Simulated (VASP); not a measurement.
# In15P16 (a cell with a defect) in VASP: notebook

The runs below take In15P16 (a cell with a defect) through single point, with PBE.

Everything below comes from runs of VASP 6.6.1. Logs are shortened: lines on timing, memory, paths and dates and some standing lists are left out, and cuts for length are marked.

## (1) The cell of the first run

The cell holds a defect, 31 atoms: a = 10.233 Å, b = 10.233 Å, c = 10.233 Å, α = 109.47°, β = 109.47°, γ = 109.47°.

## (2) Single point, PBE, collinear spin

INCAR

```
PREC     = Accurate       # precision mode
ENCUT    = 400            # plane-wave cutoff, eV
EDIFF    = 1E-6           # SCF threshold, eV
ISMEAR   = -1             # smearing method
SIGMA    = 0.01           # smearing width, eV
LREAL    = Auto         
LASPH    = True           # aspherical terms in the spheres
NELM     = 200            # most SCF steps
ALGO     = Normal         # electronic algorithm
ISIF     = 2              # what is computed and relaxed
LWAVE    = False          # write WAVECAR
LCHARG   = False          # write CHGCAR
ISPIN    = 2              # spin polarisation
MAGMOM   = 0 0 0 0 0 0 0 0 0 0 0 0 0 0 0 0.03 0.16 0.01 0.02 0.04 0.11 0.03 0.02 0.04 0.04 0.04 0.02 0.02 0.05 0.04 0.01 # initial moments
LORBIT   = 11             # projections on sites
NUPDOWN  = 1.0            # fixed moment
GGA      = PE             # functional
NBANDS   = 162            # bands
NELECT   = 277.0        
GGA_COMPAT= False
```

KPOINTS

```
regular mesh
0
Gamma
  1 1 1
```

POSCAR

```
In15P16
1.0
   -5.9082634700      5.9082634700     -5.9082634700
    5.9082634700      5.9082634700      5.9082634700
    5.9082634700     -5.9082634700     -5.9082634700
In P
15 16
Direct
    0.0098421410      0.0096121532      0.0071613938
    0.0020746289      0.2503939618      0.7415390146
   -0.0020544720      0.4914457952      0.4993600687
    0.0147284316      0.7629152376      0.2634216384
    0.2526985599     -0.0013683186      0.7375600702
    0.2490771513      0.4886277019      0.2481238100
    0.2490483021      0.7493834084     -0.0011606076
    0.4876269975     -0.0034431401      0.5014916549
    0.4892415461      0.2489074201      0.2505296800
    0.5048244298      0.5025992314     -0.0092618948
    0.5006266564      0.7365036467      0.7510437407
    0.7579614475      0.0088043419      0.2577869839
    0.7503863837      0.2497079890      0.0005178876
    0.7388392796      0.5006660674      0.7532031764
    0.7492654137      0.7499503090      0.4992310797
    0.0023876562      0.0006203517      0.7482574010
    0.0179698795      0.2507243825      0.4979482529
    0.0006331687      0.5013130127      0.2503411444
   -0.0007482819      0.7506016501      0.0005837600
    0.2507293087      0.0286850939      0.4999678235
    0.2466044792      0.2485611670      0.2704292143
    0.2517321729      0.4992597510     -0.0010625367
    0.2500794912      0.7489638370      0.7483956164
    0.4990180315      0.0003992903      0.2521180842
    0.4987749490      0.2499793111      0.0000076176
    0.4709624049      0.4710092312      0.7224503535
    0.4979573718      0.7472623548      0.4999234678
    0.7493350215     -0.0018636106     -0.0014604420
    0.7493171880      0.2493210612      0.7482485309
    0.7467622727      0.4983928116      0.5009486230
    0.7526112327      0.7519091679      0.2504212497
```

Potentials or basis: VASP PAW PBE potentials, release 64 (In_d, P).

On the command line:

```bash
$ cat potpaw_PBE.64/In_d/POTCAR potpaw_PBE.64/P/POTCAR > POTCAR
$ mpirun -np 1 vasp_gam > vasp.out
```

OUTCAR:

```text
PREC = Accurate
   ENCUT = 400
   EDIFF = 1E-6
   ISMEAR = -1
   LREAL = Auto
   LASPH = True
   NELM = 200
   ISIF = 2
   ISPIN = 2
   LORBIT = 11
   NUPDOWN = 1.0
   GGA = PE
   NELECT = 277.0

 ion  position               nearest neighbor table
   1  0.010  0.010  0.007-  21 2.53  19 2.59  16 2.59  28 2.60   6 4.00   9 4.01
   2  0.002  0.250  0.742-  17 2.55  22 2.58  16 2.58  29 2.61
   3  0.998  0.491  0.499-  17 2.53  23 2.59  18 2.59  30 2.60
   4  0.015  0.763  0.263-  20 2.53  18 2.59  19 2.60  31 2.60   8 3.95   5 3.96
   5  0.253  0.999  0.738-  20 2.54  23 2.59  25 2.60  16 2.61   8 3.94   4 3.96
   6  0.249  0.489  0.248-  21 2.53  27 2.59  18 2.60  22 2.60   1 4.00   9 4.01
   7  0.249  0.749  0.999-  23 2.57  19 2.57  22 2.57  24 2.57
   8  0.488  0.997  0.501-  20 2.55  27 2.58  29 2.60  24 2.61   5 3.94   4 3.95
   9  0.489  0.249  0.251-  21 2.56  24 2.58  30 2.58  25 2.60   1 4.01   6 4.01
  10  0.505  0.503  0.991-  26 2.54  31 2.58  25 2.60  22 2.61  14 3.94  11 3.96
  11  0.501  0.737  0.751-  26 2.53  28 2.59  27 2.60  23 2.60  10 3.96  14 3.96
  12  0.758  0.009  0.258-  17 2.54  31 2.59  28 2.59  24 2.60
  13  0.750  0.250  0.001-  18 2.56  28 2.56  25 2.57  29 2.58
  14  0.739  0.501  0.753-  26 2.55  19 2.59  29 2.59  30 2.60  10 3.94  11 3.96
  15  0.749  0.750  0.499-  31 2.56  27 2.57  16 2.57  30 2.57
  16  0.002  0.001  0.748-  15 2.57   2 2.58   1 2.59   5 2.61
  17  0.018  0.251  0.498-   3 2.53  12 2.54   2 2.55
  18  0.001  0.501  0.250-  13 2.56   4 2.59   3 2.59   6 2.60
  19  0.999  0.751  0.001-   7 2.57  14 2.59   1 2.59   4 2.60
  20  0.251  0.029  0.500-   4 2.53   5 2.54   8 2.55
  21  0.247  0.249  0.270-   1 2.53   6 2.53   9 2.56
  22  0.252  0.499  0.999-   7 2.57   2 2.58   6 2.60  10 2.61
  23  0.250  0.749  0.748-   7 2.57   5 2.59   3 2.59  11 2.60
  24  0.499  0.000  0.252-   7 2.57   9 2.58  12 2.60   8 2.61
  25  0.499  0.250  0.000-  13 2.57   5 2.60  10 2.60   9 2.60
  26  0.471  0.471  0.722-  11 2.53  10 2.54  14 2.55
  27  0.498  0.747  0.500-  15 2.57   8 2.58   6 2.59  11 2.60
  28  0.749  0.998  0.999-  13 2.56  11 2.59  12 2.59   1 2.60
  29  0.749  0.249  0.748-  13 2.58  14 2.59   8 2.60   2 2.61
  30  0.747  0.498  0.501-  15 2.57   9 2.58   3 2.60  14 2.60
  31  0.753  0.752  0.250-  15 2.56  10 2.58  12 2.59   4 2.60

  LATTYP: Found a body centered cubic cell.
 ALAT       =    11.8165269400

  Lattice vectors:

 A1 = (  -5.9082634700,   5.9082634700,  -5.9082634700)
 A2 = (   5.9082634700,   5.9082634700,   5.9082634700)
 A3 = (   5.9082634700,  -5.9082634700,  -5.9082634700)

Analysis of symmetry for initial positions (statically):
=====================================================================
 Subroutine PRICEL returns:
 Original cell was already a primitive cell.

 Routine SETGRP: Setting up the symmetry group for a
 body centered cubic supercell.

 Subroutine GETGRP returns: Found  1 space group operations
 (whereof  1 operations were pure point group operations)
 out of a pool of 48 trial point group operations.

The static configuration has the point symmetry C_1 .

Analysis of symmetry for dynamics (positions and initial velocities):
=====================================================================
 Subroutine PRICEL returns:
 Original cell was already a primitive cell.

 Routine SETGRP: Setting up the symmetry group for a
 body centered cubic supercell.

 Subroutine GETGRP returns: Found  1 space group operations
 (whereof  1 operations were pure point group operations)
 out of a pool of 48 trial point group operations.

The dynamic configuration has the point symmetry C_1 .

Analysis of structural, dynamic, and magnetic symmetry:
=====================================================================
 Subroutine PRICEL returns:
 Original cell was already a primitive cell.

 Routine SETGRP: Setting up the symmetry group for a
 body centered cubic supercell.

 Subroutine GETGRP returns: Found  1 space group operations
 (whereof  1 operations were pure point group operations)
 out of a pool of 48 trial point group operations.

The overall configuration has the point symmetry C_1 .

 Subroutine INISYM returns: Found  1 space group operations
 (whereof  1 operations are pure point group operations),
 and found     1 'primitive' translations

----------------------------------------------------------------------------------------

                                     Primitive cell

  volume of cell :     824.9727

  direct lattice vectors                    reciprocal lattice vectors
    -5.908263470  5.908263470 -5.908263470     0.000000000  0.084627235 -0.084627235
[... 108 lines left out ...]
   NGX,Y,Z   is equivalent  to a cutoff of  11.37, 11.37, 11.37 a.u.
   NGXF,Y,Z  is equivalent  to a cutoff of  22.74, 22.74, 22.74 a.u.
 SYSTEM =  unknown system
   PREC   = accura    normal or accurate (medium, high low for compatibility)
   ISTART =      0    job   : 0-new  1-cont  2-samecut
   ICHARG =      2    charge: 1-file 2-atom 10-const
   ISPIN  =      2    spin polarized calculation?
   LNONCOLLINEAR =      F non collinear calculations
   LSORBIT =      F    spin-orbit coupling
   LASPH  =      T    aspherical Exc in radial PAW
   ENCUT  =  400.0 eV  29.40 Ry    5.42 a.u.  16.69 16.69 16.69*2*pi/ulx,y,z
   NELM   =    200;   NELMIN=  2; NELMDL= -5     # of ELM steps
   EDIFF  = 0.1E-05   stopping-criterion for ELM
   LREAL  =      T    real-space projection
   EDIFFG = 0.1E-04   stopping-criterion for IOM
   NSW    =      0    number of steps for IOM
   IBRION =     -1    ionic relax: 0-MD 1-quasi-New 2-CG
   NFREE  =      0    steps in history (QN), initial steepest desc. (CG)
   ISIF   =      2    stress and relaxation
   ISYM   =      2    0-nonsym 1-usesym 2-fastsym
   POTIM  = 0.5000    time-step for ionic-motion
   TEBEG  =    0.0;   TEEND  =   0.0 temperature during run
   PSTRESS=    0.0 pullay stress
   NELECT =     277.0000    total number of electrons
   NUPDOWN=       1.0000    fix difference up-down
   EMIN   =  10.00;   EMAX   =-10.00  energy-range for DOS
   EFERMI =   0.00;   METHOD = LEGACY
   ISMEAR =    -1;   SIGMA  =   0.01  broadening in eV -4-tet -1-fermi 0-gaus
   EFERMI_NEDOS =   21; number of points for ismear=-14 and -15
   IALGO  =     38    algorithm
   IMIX   =      4    mixing-type and parameters
     AMIX     =   0.40;   BMIX     =  1.00
     AMIX_MAG =   1.60;   BMIX_MAG =  1.00
  volume/ion in A,a.u.               =      26.61       179.59
  Fermi-wavevector in a.u.,A,eV,Ry     =   1.137858  2.150241 17.615760  1.294722
  Thomas-Fermi vector in A             =   2.274563
   LORBIT       =     11    0 simple, 1 ext, 2 COOP (PROOUT), +10 PAW based schemes
   GGA     = PE    functional components
   LHFCALC =     F    Hartree Fock is set to
   AEXX    =    0.0000 exact exchange contribution
   IVDW    =     0    specifies the selected vdW correction
   LEPSILON=     F    determine dielectric tensor
   LRPA    =     F    only Hartree local field effects (RPA)
 spin polarized calculation
  energy-cutoff  :      400.00
  volume of cell :      824.97
 maximum number of plane-waves:      7458
 NGX is ok and might be reduce to    70
   NGX = 33   NGY = 33   NGZ = 33

 number of electron     277.0000030 magnetization       1.0000029

 Free energy of the ion-electron system (eV)
  ---------------------------------------------------
  ext. energy  EPLUGINS =         0.00000000
  ---------------------------------------------------
  free energy    TOTEN  =      -116.19085116 eV

  energy without entropy =     -116.18515827  energy(sigma->0) =     -116.18800472

 E-fermi :   4.9205     XC(G=0):  -9.0676

 val. band max:        4.8895510970   @ k =   0.0000   0.0000   0.0000
 cond. band min:       4.9459833317   @ k =   0.0000   0.0000   0.0000
 fundamental gap:      0.0564322347
 Fermi energy:         5.1074036845

 spin component 1

 k-point     1 :       0.0000    0.0000    0.0000
  band No.  band energies     occupation
      1      -9.8049      1.00000
      2      -9.8006      1.00000
      3      -9.7985      1.00000
      4      -9.7675      1.00000
      5      -9.7646      1.00000
      6      -9.7625      1.00000
[... 142 lines left out ...]
    149       7.4521      0.00000
    150       7.4781      0.00000
 Fermi energy:         4.9204708093

 spin component 2

 k-point     1 :       0.0000    0.0000    0.0000
  band No.  band energies     occupation
      1      -9.8017      1.00000
      2      -9.7974      1.00000
      3      -9.7936      1.00000
      4      -9.7635      1.00000
      5      -9.7634      1.00000
      6      -9.7598      1.00000
[... 142 lines left out ...]
    149       7.4691      0.00000
    150       7.4945      0.00000
 [bands above 150 left out]

------------------------ aborting loop because EDIFF is reached ----------------------------------------

  FORCE on cell =-STRESS in cart. coord.  units (eV):
  Direction    XX          YY          ZZ          XY          YZ          ZX
  --------------------------------------------------------------------------------------
  -------------------------------------------------------------------------------------
  Total       20.9592380     20.1780283     22.1301720      2.3539609      0.5562230     -0.4458046
  in kB       40.7048838     39.1876984     42.9789518      4.5716217      1.0802394     -0.8657959
  external PRESSURE =      40.9571780 kB  Pullay stress =       0.0000000 kB

 VOLUME and BASIS-vectors are now :
 -----------------------------------------------------------------------------
  energy-cutoff  :      400.00
  volume of cell :      824.97
      direct lattice vectors                 reciprocal lattice vectors
    -5.908263470  5.908263470 -5.908263470     0.000000000  0.084627235 -0.084627235
     5.908263470  5.908263470  5.908263470     0.084627235  0.084627235  0.000000000
     5.908263470 -5.908263470 -5.908263470     0.084627235  0.000000000 -0.084627235

 POSITION                                       TOTAL-FORCE (eV/Angst)
 -----------------------------------------------------------------------------------
      0.04095      0.07263     -0.04367         0.002206      0.007477     -0.003128
      5.84834     -2.88956     -2.91407        -0.005030      0.001897      0.013013
     -0.04218      5.84937     -5.94288        -0.003953     -0.000033     -0.002173
      5.97685      3.03816      2.86412         0.003326      0.004012     -0.010784
      8.76487      3.03549      0.04947        -0.009048      0.003248      0.007737
      2.88131      2.89257     -0.05065        -0.015124     -0.002113     -0.002015
[... 23 lines left out ...]
      1.49230      4.39697     -4.42717        -0.002714      0.008456     -0.002365
      1.47541      7.40955     -1.48370        -0.004426     -0.010276      0.001876
 -----------------------------------------------------------------------------------
    total drift:                               -0.002489     -0.000395      0.000047

  FREE ENERGIE OF THE ION-ELECTRON SYSTEM (eV)
  ---------------------------------------------------
  free  energy   TOTEN  =      -116.1908511615 eV

  energy  without entropy=     -116.1851582720  energy(sigma->0) =     -116.18800472

 total charge

# of ion       s       p       d       tot
------------------------------------------
    1        0.829   0.739   9.897  11.464
    2        0.828   0.733   9.896  11.458
    3        0.828   0.739   9.896  11.464
    4        0.831   0.735   9.898  11.464
    5        0.831   0.732   9.897  11.460
    6        0.829   0.738   9.897  11.464
[... 23 lines left out ...]
   30        1.021   1.502   0.000   2.523
   31        1.018   1.509   0.000   2.528
--------------------------------------------------
tot         28.938  34.825 148.461 212.224

 magnetization (x)

# of ion       s       p       d       tot
------------------------------------------
    1       -0.002  -0.001   0.003   0.001
    2       -0.003   0.005   0.005   0.006
    3       -0.003   0.000   0.004   0.002
    4       -0.001  -0.000   0.001   0.000
    5       -0.001   0.001   0.002   0.003
    6       -0.002   0.000   0.003   0.001
[... 23 lines left out ...]
   30        0.001   0.028   0.000   0.029
   31        0.000   0.010   0.000   0.011
--------------------------------------------------
tot          0.002   0.482   0.046   0.530
```

Wall time 8 min (1 thread of Oxide Virtual Turin-like, shared host); peak memory 0.89 GiB.

What came out:

```
Free energy                                           : -116.1909 eV
Largest force                                         : 0.016 eV/Å
Net moment                                            : 1.00 μB per cell
Site moments                                          : In +0.00, +0.01 (each value once); P +0.02, +0.12, +0.01, +0.03, +0.08 (each value once) μB
Valence electrons inside the program's atomic spheres : In 11.46, 11.47 (each value once); P 2.52, 2.49, 2.53, 2.50 (each value once)
```

Forces on the atoms (eV/Å):
```
In   0.002  0.007 -0.003
In  -0.005  0.002  0.013
In  -0.004  0.000 -0.002
In   0.003  0.004 -0.011
In  -0.009  0.003  0.008
In  -0.015 -0.002 -0.002
In   0.001 -0.001 -0.002
In   0.003  0.003  0.008
In   0.002 -0.003  0.016
In  -0.006  0.002  0.008
In  -0.004 -0.001 -0.010
In   0.009  0.002 -0.001
In   0.000  0.001  0.000
In   0.010  0.000  0.003
In   0.001  0.001  0.000
P    0.004 -0.010 -0.006
P   -0.002 -0.007 -0.005
P    0.011 -0.005  0.008
P   -0.007 -0.002  0.011
P    0.002 -0.011 -0.007
P    0.006  0.008 -0.004
P    0.009  0.001 -0.009
P    0.008  0.000  0.006
P   -0.010  0.002 -0.008
P    0.007  0.002 -0.009
P    0.001  0.008 -0.005
P    0.002  0.008 -0.001
P   -0.006 -0.004  0.009
P   -0.008 -0.006 -0.004
P   -0.003  0.008 -0.002
P   -0.004 -0.010  0.002
```

Caveat: the k points lie up to 0.75 Å⁻¹ apart; the cell carries a net charge on a neutralising background, which shifts energy and pressure; the cell is charged against a uniform background, so pressure and absolute levels hang on convention; spin-orbit coupling is left out, which moves the levels of the heavy elements; the total moment is fixed, so each spin has its own Fermi level and the state may be an excited one.

## (3) Single point, PBE, collinear spin

INCAR

```
SYSTEM = In15P16
ALGO = Normal
EDIFF = 1E-6
ENCUT = 400
GGA = PE
GGA_COMPAT = .FALSE.
ISIF = 2
ISMEAR = -1
ISPIN = 2
LASPH = .TRUE.
LCHARG = .FALSE.
LORBIT = 11
LREAL = Auto
LWAVE = .FALSE.
MAGMOM = 0 0 0 0 0 0 0 0 0 0 0 0 0 0 0 0.04 0.02 0.04 0.17 0.02 0.04 0.05 0.03 0.03 0.04 0.01 0.02 0.1 0.04 0.02 0.02
NBANDS = 162
NELECT = 277.0
NELM = 200
NUPDOWN = 1.0
PREC = Accurate
SIGMA = 0.01
```

KPOINTS

```
k-points
0
G
  1 1 1
  0 0 0
```

POSCAR

```
In15P16
1.0
   -5.9082634700      5.9082634700     -5.9082634700
    5.9082634700      5.9082634700      5.9082634700
    5.9082634700     -5.9082634700     -5.9082634700
In P
15 16
Direct
    0.2504773588      0.2522439246      0.4877927875
    0.0020153806      0.2390497758      0.7492756624
   -0.0005928818      0.5005561008      0.5012197780
   -0.0010559279      0.7497752413      0.2422989928
    0.2379441484      0.0031401351      0.7486718175
    0.2541715458      0.4912631383      0.2533721437
    0.2415476896      0.7527630280      0.0007281299
    0.4991322720      0.0002069216      0.5006678636
    0.4895737709      0.2550942978      0.2526234560
    0.5007557393      0.5013805997      0.0009330571
    0.5089539143      0.7615050707      0.7619997326
    0.7475894879      0.0007212150      0.2401923843
    0.7509428693      0.2402754177      0.0011847451
    0.7575605367      0.5078290613      0.7593498393
    0.7640206536      0.7651857311      0.5141507046
    0.0010829040      0.0011696134      0.7795949619
   -0.0002409838      0.2492987594      0.4995065273
    0.0012788761      0.4988063684      0.2498191056
   -0.0022616035      0.7681534659      0.0005982048
    0.2484620237      0.0013334776      0.4992323442
    0.2220022566      0.2226999789      0.2222754833
    0.2487413853      0.5006430609      0.0011012541
    0.2493267712      0.7531972100      0.7514394436
    0.4983220345      0.0026349588      0.2503154277
    0.5000013962      0.2495751211      0.0008219822
    0.4986896669      0.5001569855      0.7492984517
    0.5018525320      0.7510943847      0.5028510774
    0.7722963821     -0.0017250197      0.0012556950
    0.7524158736      0.2495831383      0.7522145602
    0.7497657330      0.5024660870      0.5021953386
    0.7502309189      0.7518925703      0.2525563503
```

Potentials or basis: VASP PAW PBE potentials, release 64 (In_d, P).

On the command line:

```bash
$ cat potpaw_PBE.64/In_d/POTCAR potpaw_PBE.64/P/POTCAR > POTCAR
$ mpirun -np 1 vasp_gam > vasp.out
```

Wall time 8.5 min (1 thread of Oxide Virtual Turin-like, shared host); peak memory 0.88 GiB.

It converged, with:

- Free energy: -116.1910 eV
- Largest force: 0.015 eV/Å
- Net moment: 1.00 μB per cell
- Site moments: In +0.00, +0.01 (each value once); P +0.03, +0.01, +0.12, +0.04, +0.02, +0.08 (each value once) μB
- Valence electrons inside the program's atomic spheres: In 11.46, 11.47 (each value once); P 2.50, 2.53, 2.52, 2.49 (each value once)

Forces in eV/Å, atoms in the order of the input:
```
In  -0.003  0.012  0.009
In  -0.006 -0.003 -0.004
In   0.000 -0.001 -0.003
In  -0.005  0.006  0.004
In   0.006 -0.008  0.008
In  -0.005 -0.004 -0.002
In   0.005 -0.008  0.003
In  -0.004  0.000  0.000
In   0.010 -0.007  0.005
In  -0.001 -0.003  0.000
In   0.008  0.006 -0.002
In  -0.002  0.005  0.007
In  -0.001 -0.012 -0.001
In   0.003  0.006  0.000
In   0.008  0.009 -0.004
P   -0.006  0.002  0.005
P    0.000 -0.002  0.001
P    0.006  0.001  0.000
P   -0.001 -0.007 -0.005
P    0.003 -0.004 -0.009
P    0.003  0.003 -0.006
P    0.000 -0.004 -0.004
P   -0.004  0.006  0.002
P   -0.002  0.004 -0.003
P   -0.002  0.011 -0.003
P   -0.005 -0.002 -0.005
P    0.004 -0.001  0.003
P    0.001  0.000  0.003
P    0.002 -0.003  0.005
P   -0.008 -0.002  0.002
P   -0.003 -0.001 -0.004
```

Caveat: the k points lie up to 0.75 Å⁻¹ apart; the cell carries a net charge on a neutralising background, which shifts energy and pressure; the cell is charged against a uniform background, so pressure and absolute levels hang on convention; spin-orbit coupling is left out, which moves the levels of the heavy elements; the total moment is fixed, so each spin has its own Fermi level and the state may be an excited one.
